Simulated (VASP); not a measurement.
# NbFe2N3 (P6/mmm) in VASP: a series of runs

NbFe2N3 is run at these levels: PBE; tasks: single point.

All numbers are computed with VASP 6.6.1; they aren't measurements. Logs are shortened: lines on timing, memory, paths and dates and some standing lists are left out, and cuts for length are marked.

**1. The cell of the first run**

It takes space group P6/mmm (No. 191, hexagonal). The conventional cell has a = 4.874 Å, b = 4.874 Å, c = 3.509 Å, α = 90.00°, β = 90.00°, γ = 120.00°. Within 4.0 Å of Nb (site symmetry 6/mmm) lie 12 N at 3.00 Å and 12 Fe at 3.32 Å and 2 Nb at 3.51 Å. Fe (site symmetry -6m2) has 3 N at 1.41 Å within 1.9 Å. Within 1.9 Å of N (site symmetry mmm) lie 2 Fe at 1.41 Å.

The cell was generated, and may not be a known phase.

**2. Single point, PBE, collinear spin, ferromagnetic start**

File INCAR:

```
SYSTEM = NbFe2N3
PREC = Accurate
ENCUT = 700
EDIFF = 1E-6
ISMEAR = 0
SIGMA = 0.1
LREAL = .False.
LASPH = .True.
NELM = 200
ALGO = Normal
ISIF = 2
LWAVE = .False.
LCHARG = .True.
ISPIN = 2
MAGMOM = 0 4 4 0 0 0
LORBIT = 11
LMAXMIX = 4
GGA = PE
LELF = .True.
LVHAR = .True.
NBANDS = 43
GGA_COMPAT = .False.
```

File KPOINTS:

```
regular mesh
0
Gamma
  6 6 6
  0 0 0
```

File POSCAR:

```
NbFe2N3
1.0
    4.8744650300      0.0000000000      0.0000000000
   -2.4372325100      4.2214105400      0.0000000000
    0.0000000000      0.0000000000      3.5092825500
Nb Fe N
1 2 3
Direct
    0.0000000000      0.0000000000      0.5000000000
    0.3333333300      0.6666666700      0.0000000000
    0.6666666700      0.3333333300      0.0000000000
    0.5000000000      0.0000000000      0.0000000000
    0.0000000000      0.5000000000      0.0000000000
    0.5000000000      0.5000000000      0.0000000000
```

Potentials or basis: VASP PAW PBE potentials, release 64 (Nb_sv, Fe_sv, N).

On the command line:

```bash
> cat potpaw_PBE.64/Nb_sv/POTCAR potpaw_PBE.64/Fe_sv/POTCAR potpaw_PBE.64/N/POTCAR > POTCAR
> mpirun -np 1 vasp_std > vasp.out
```

OUTCAR:

```text
SYSTEM = NbFe2N3
   PREC = Accurate
   ENCUT = 700
   EDIFF = 1E-6
   ISMEAR = 0
   LREAL = .False.
   LASPH = .True.
   NELM = 200
   ISIF = 2
   ISPIN = 2
   LORBIT = 11
   GGA = PE

 ion  position               nearest neighbor table
   1  0.000  0.000  0.500-
   2  0.333  0.667  0.000-   4 1.41   5 1.41   6 1.41
   3  0.667  0.333  0.000-   4 1.41   5 1.41   6 1.41
   4  0.500  0.000  0.000-   2 1.41   3 1.41
   5  0.000  0.500  0.000-   2 1.41   3 1.41
   6  0.500  0.500  0.000-   2 1.41   3 1.41

  LATTYP: Found a hexagonal cell.
 ALAT       =     4.8744650300
 C/A-ratio  =     0.7199318342

  Lattice vectors:

 A1 = (   4.8744650300,   0.0000000000,   0.0000000000)
 A2 = (  -2.4372325100,   4.2214105400,   0.0000000000)
 A3 = (   0.0000000000,   0.0000000000,   3.5092825500)

Analysis of symmetry for initial positions (statically):
=====================================================================
 Subroutine PRICEL returns:
 Original cell was already a primitive cell.

 Routine SETGRP: Setting up the symmetry group for a
 hexagonal supercell.

 Subroutine GETGRP returns: Found 24 space group operations
 (whereof 24 operations were pure point group operations)
 out of a pool of 24 trial point group operations.

The static configuration has the point symmetry D_6h.

Analysis of symmetry for dynamics (positions and initial velocities):
=====================================================================
 Subroutine PRICEL returns:
 Original cell was already a primitive cell.

 Routine SETGRP: Setting up the symmetry group for a
 hexagonal supercell.

 Subroutine GETGRP returns: Found 24 space group operations
 (whereof 24 operations were pure point group operations)
 out of a pool of 24 trial point group operations.

The dynamic configuration has the point symmetry D_6h.

Analysis of structural, dynamic, and magnetic symmetry:
=====================================================================
 Subroutine PRICEL returns:
 Original cell was already a primitive cell.

 Routine SETGRP: Setting up the symmetry group for a
 hexagonal supercell.

 Subroutine GETGRP returns: Found 24 space group operations
 (whereof 24 operations were pure point group operations)
 out of a pool of 24 trial point group operations.

The overall configuration has the point symmetry D_6h.

 Subroutine INISYM returns: Found 24 space group operations
 (whereof 24 operations are pure point group operations),
 and found     1 'primitive' translations

----------------------------------------------------------------------------------------

                                     Primitive cell

  volume of cell :      72.2109

  direct lattice vectors                    reciprocal lattice vectors
     4.874465030  0.000000000  0.000000000     0.205150718  0.118443822  0.000000000
    -2.437232510  4.221410540  0.000000000     0.000000000  0.236887645  0.000000000
     0.000000000  0.000000000  3.509282550     0.000000000  0.000000000  0.284958531

  length of vectors
     4.874465030  4.874465022  3.509282550     0.236887644  0.236887645  0.284958531

  position of ions in fractional coordinates (direct lattice)
     0.000000000  0.000000000  0.500000000
     0.333333330  0.666666670  0.000000000
     0.666666670  0.333333330  0.000000000
     0.500000000  0.000000000  0.000000000
     0.000000000  0.500000000  0.000000000
     0.500000000  0.500000000  0.000000000

  ion indices of the primitive-cell ions
   primitive index   ion index
                 1           1
                 2           2
                 3           3
                 4           4
                 5           5
                 6           6

----------------------------------------------------------------------------------------

 KPOINTS: regular mesh

[... 25 lines left out ...]
  0.166667 -0.000000  0.000000      6.000000
  0.333333  0.000000  0.000000      6.000000
  0.500000  0.000000  0.000000      3.000000
  0.166667  0.166667  0.000000      6.000000
  0.333333  0.166667  0.000000     12.000000
[... 16 lines left out ...]
  0.166667 -0.000000  0.500000      6.000000
  0.333333  0.000000  0.500000      6.000000
 [... further k-points ...]
   k-points           NKPTS =     28   k-points in BZ     NKDIM =     28   number of bands    NBANDS=     43
   number of dos      NEDOS =    301   number of ions     NIONS =      6
   total plane-waves  NPLWV =  52920
   dimension x,y,z NGX =    42 NGY =   42 NGZ =   30
   dimension x,y,z NGXF=    84 NGYF=   84 NGZF=   60
   ions per type =               1   2   3
   NGX,Y,Z   is equivalent  to a cutoff of  14.32, 14.32, 14.21 a.u.
   NGXF,Y,Z  is equivalent  to a cutoff of  28.65, 28.65, 28.42 a.u.
 SYSTEM =  NbFe2N3
   PREC   = accura    normal or accurate (medium, high low for compatibility)
   ISTART =      0    job   : 0-new  1-cont  2-samecut
   ICHARG =      2    charge: 1-file 2-atom 10-const
   ISPIN  =      2    spin polarized calculation?
   LNONCOLLINEAR =      F non collinear calculations
   LSORBIT =      F    spin-orbit coupling
   LASPH  =      T    aspherical Exc in radial PAW
   ENCUT  =  700.0 eV  51.45 Ry    7.17 a.u.  10.52 10.52  7.57*2*pi/ulx,y,z
   NELM   =    200;   NELMIN=  2; NELMDL= -5     # of ELM steps
   EDIFF  = 0.1E-05   stopping-criterion for ELM
   LREAL  =      F    real-space projection
   EDIFFG = 0.1E-04   stopping-criterion for IOM
   NSW    =      0    number of steps for IOM
   IBRION =     -1    ionic relax: 0-MD 1-quasi-New 2-CG
   NFREE  =      0    steps in history (QN), initial steepest desc. (CG)
   ISIF   =      2    stress and relaxation
   ISYM   =      2    0-nonsym 1-usesym 2-fastsym
   POTIM  = 0.5000    time-step for ionic-motion
   TEBEG  =    0.0;   TEEND  =   0.0 temperature during run
   PSTRESS=    0.0 pullay stress
   NELECT =      60.0000    total number of electrons
   NUPDOWN=      -1.0000    fix difference up-down
   EMIN   =  10.00;   EMAX   =-10.00  energy-range for DOS
   EFERMI =   0.00;   METHOD = LEGACY
   ISMEAR =     0;   SIGMA  =   0.10  broadening in eV -4-tet -1-fermi 0-gaus
   EFERMI_NEDOS =   21; number of points for ismear=-14 and -15
   IALGO  =     38    algorithm
   IMIX   =      4    mixing-type and parameters
     AMIX     =   0.40;   BMIX     =  1.00
     AMIX_MAG =   1.60;   BMIX_MAG =  1.00
  volume/ion in A,a.u.               =      12.04        81.22
  Fermi-wavevector in a.u.,A,eV,Ry     =   1.539067  2.908416 32.228504  2.368728
  Thomas-Fermi vector in A             =   2.645347
   LORBIT       =     11    0 simple, 1 ext, 2 COOP (PROOUT), +10 PAW based schemes
   GGA     = PE    functional components
   LHFCALC =     F    Hartree Fock is set to
   AEXX    =    0.0000 exact exchange contribution
   IVDW    =     0    specifies the selected vdW correction
   LEPSILON=     F    determine dielectric tensor
   LRPA    =     F    only Hartree local field effects (RPA)
 spin polarized calculation
 Gauss-broadening in eV      SIGMA  =   0.10
  energy-cutoff  :      700.00
  volume of cell :       72.21
 maximum number of plane-waves:      3088
   NGX = 21   NGY = 21   NGZ = 15

 number of electron      60.0000003 magnetization       0.0475329

 number of electron      60.0000004 magnetization      -1.8121304

 Free energy of the ion-electron system (eV)
  ---------------------------------------------------
  ext. energy  EPLUGINS =         0.00000000
  ---------------------------------------------------
  free energy    TOTEN  =       -33.56276164 eV

  energy without entropy =      -33.52300101  energy(sigma->0) =      -33.54288133

 E-fermi :   9.0582     XC(G=0): -11.4770

 val. band max:        9.0581592095   @ k =   0.3333   0.1667   0.0000
 cond. band min:       9.0588629278   @ k =   0.3333   0.1667   0.5000
 fundamental gap:      0.0007037184
 Fermi energy:         9.0581667733

 spin component 1

 k-point     1 :       0.0000    0.0000    0.0000
  band No.  band energies     occupation
      1     -80.0070      1.00000
      2     -79.9990      1.00000
      3     -47.0917      1.00000
      4     -47.0917      1.00000
      5     -47.0673      1.00000
      6     -47.0673      1.00000
[... 1069 lines left out ...]
     41      15.7070      0.00000
     42      15.8145      0.00000

 [... further k-points ...]

 spin component 2

 k-point     1 :       0.0000    0.0000    0.0000
  band No.  band energies     occupation
      1     -79.9849      1.00000
      2     -79.9768      1.00000
      3     -47.3127      1.00000
      4     -47.0736      1.00000
      5     -47.0736      1.00000
      6     -47.0493      1.00000
[... 1069 lines left out ...]
     41      15.3008      0.00000
     42      15.6842      0.00000

 [... further k-points ...]

 [bands above 42 left out]

------------------------ aborting loop because EDIFF is reached ----------------------------------------

  FORCE on cell =-STRESS in cart. coord.  units (eV):
  Direction    XX          YY          ZZ          XY          YZ          ZX
  --------------------------------------------------------------------------------------
  -------------------------------------------------------------------------------------
  Total       80.1498741     80.1498739     -4.0968097      0.0000001      0.0000000      0.0000000
  in kB     1778.3225716   1778.3225666    -90.8978237      0.0000021      0.0000000      0.0000000
  external PRESSURE =    1155.2491048 kB  Pullay stress =       0.0000000 kB

 VOLUME and BASIS-vectors are now :
 -----------------------------------------------------------------------------
  energy-cutoff  :      700.00
  volume of cell :       72.21
      direct lattice vectors                 reciprocal lattice vectors
     4.874465030  0.000000000  0.000000000     0.205150718  0.118443822  0.000000000
    -2.437232510  4.221410540  0.000000000     0.000000000  0.236887645  0.000000000
     0.000000000  0.000000000  3.509282550     0.000000000  0.000000000  0.284958531

 POSITION                                       TOTAL-FORCE (eV/Angst)
 -----------------------------------------------------------------------------------
      0.00000      0.00000      1.75464        -0.000000      0.000000      0.000000
     -0.00000      2.81427      0.00000        -0.000000      0.000000      0.000000
      2.43723      1.40714      0.00000         0.000000      0.000000      0.000000
      2.43723      0.00000      0.00000         0.000000      0.000000      0.000000
     -1.21862      2.11071      0.00000         0.000000      0.000000      0.000000
      1.21862      2.11071      0.00000        -0.000000      0.000000      0.000000
 -----------------------------------------------------------------------------------
    total drift:                                0.000000     -0.000000     -0.000000

  FREE ENERGIE OF THE ION-ELECTRON SYSTEM (eV)
  ---------------------------------------------------
  free  energy   TOTEN  =       -33.5627616428 eV

  energy  without entropy=      -33.5230010142  energy(sigma->0) =      -33.54288133

 total charge

# of ion       s       p       d       tot
------------------------------------------
    1        2.053   5.902   2.562  10.516
    2        2.386   6.261   6.141  14.789
    3        2.386   6.261   6.141  14.789
    4        1.370   2.681   0.000   4.051
    5        1.370   2.681   0.000   4.051
    6        1.370   2.681   0.000   4.051
--------------------------------------------------
tot         10.935  26.469  14.845  52.248

 magnetization (x)

# of ion       s       p       d       tot
------------------------------------------
    1       -0.007  -0.011  -1.462  -1.479
    2        0.000   0.004   0.018   0.022
    3        0.000   0.004   0.018   0.022
    4       -0.003   0.004   0.000   0.000
    5       -0.003   0.004   0.000   0.000
    6       -0.003   0.004   0.000   0.000
--------------------------------------------------
tot         -0.016   0.007  -1.426  -1.435
```

Wall time 7.9 min (1 thread of Intel Xeon Platinum 8259CL at 2.50GHz (Skylake/Cascade Lake), shared host); peak memory 0.39 GiB.

Results:

```
Free energy                                           : -33.5628 eV
Pressure                                              : 115.5 GPa
Net moment                                            : -1.81 μB per cell
Site moments                                          : Nb -1.48; Fe +0.02; N +0.00 μB
Valence electrons inside the program's atomic spheres : Nb 10.52; Fe 14.79; N 4.05
```

Levels at points of the mesh, in eV from the Fermi level:
Spin up:
```
           k point  band 27  band 28  band 29  band 30  band 31  band 32
(0.00, 0.00, 0.00)    -2.87    -2.87    -2.67    -1.65    -1.58     1.25
(0.50, 0.00, 0.00)    -2.75    -0.86    -0.81     1.09     1.30     1.43
(0.00, 0.00, 0.50)    -2.24    -2.24    -1.81     0.24     0.83     0.83
(0.50, 0.00, 0.50)    -1.66    -1.21    -0.55     0.77     0.93     1.14
```
Spin down:
| k point | band 29 | band 30 | band 31 | band 32 | band 33 | band 34 |
| --- | --- | --- | --- | --- | --- | --- |
| (0.00, 0.00, 0.00) | -2.69 | -2.33 | -1.60 | 0.01 | 0.01 | 0.19 |
| (0.50, 0.00, 0.00) | -1.08 | 0.01 | 0.14 | 0.59 | 0.93 | 1.11 |
| (0.00, 0.00, 0.50) | -1.78 | -0.45 | -0.45 | 0.28 | 0.54 | 0.54 |
| (0.50, 0.00, 0.50) | -0.52 | -0.42 | -0.16 | 0.01 | 0.03 | 1.70 |

Caveat: atoms lie so close that the PAW spheres overlap strongly, which falsifies energies and pressures; the stress differs along the axes, from -9 to 178 GPa; the run started ferromagnetic, and an antiferromagnetic order may lie lower in energy.

**3. Single point, PBE**

This run uses another cell than the first one, of 12.77 Å³/atom.

File INCAR:

```
SYSTEM = NbFe2N3
  PREC = Accurate
  ENCUT = 700
  EDIFF = 1E-6
  ISMEAR = 0
  SIGMA = 0.1
  LREAL = .FALSE.
  LASPH = .TRUE.
  NELM = 120
  ALGO = Normal
  ISIF = 2
  LWAVE = .FALSE.
  LCHARG = .FALSE.
  GGA = PE
  NBANDS = 39
  GGA_COMPAT = .FALSE.
```

File KPOINTS:

```
Automatic mesh
0
G
  6 6 14
  0 0 0
```

File POSCAR:

```
NbFe2N3
1.0
    5.8062116919      0.0000000000      0.0000000000
   -2.9031058459      5.0283268249      0.0000000000
    0.0000000000      0.0000000000      2.6242397401
Nb Fe N
1 2 3
Direct
    0.0000000000      0.0000000000      0.5000000000
    0.3333333333      0.6666666667      0.0000000000
    0.6666666667      0.3333333333      0.0000000000
    0.5000000000      0.0000000000      0.0000000000
    0.0000000000      0.5000000000      0.0000000000
    0.5000000000      0.5000000000      0.0000000000
```

Potentials or basis: VASP PAW PBE potentials, release 64 (Nb_sv, Fe_sv, N).

On the command line:

```bash
> cat potpaw_PBE.64/Nb_sv/POTCAR potpaw_PBE.64/Fe_sv/POTCAR potpaw_PBE.64/N/POTCAR > POTCAR
> mpirun -np 1 vasp_std > vasp.out
```

Run time: 4.4 min. Hardware: 1 thread of AMD EPYC 7R13 (Zen 3), shared host; peak memory 0.36 GiB.

It converged, with:

| Property | Result |
| --- | --- |
| Free energy | -46.5674 eV |
| Pressure | -0.6 GPa |
| Band gap on the k mesh | zero (bands 30 and 31 overlap by 1.53 eV) |

Stress tensor (GPa, compression positive):
```
-0.63  0.00  0.00
 0.00 -0.63  0.00
 0.00  0.00 -0.40
```

Levels at points of the mesh, in eV from the Fermi level:
| k point | band 28 | band 29 | band 30 | band 31 | band 32 | band 33 |
| --- | --- | --- | --- | --- | --- | --- |
| (0.00, 0.00, 0.00) | -2.19 | -1.26 | -1.26 | -0.69 | 0.03 | 0.12 |
| (0.50, 0.00, 0.00) | -1.24 | -0.47 | -0.32 | 0.65 | 0.66 | 0.76 |
| (0.00, 0.00, 0.50) | -1.41 | -0.73 | -0.73 | 0.36 | 0.37 | 0.37 |
| (0.50, 0.00, 0.50) | -1.27 | -1.23 | -0.23 | 0.41 | 0.70 | 0.85 |

Caveat: the run has no spin polarisation.
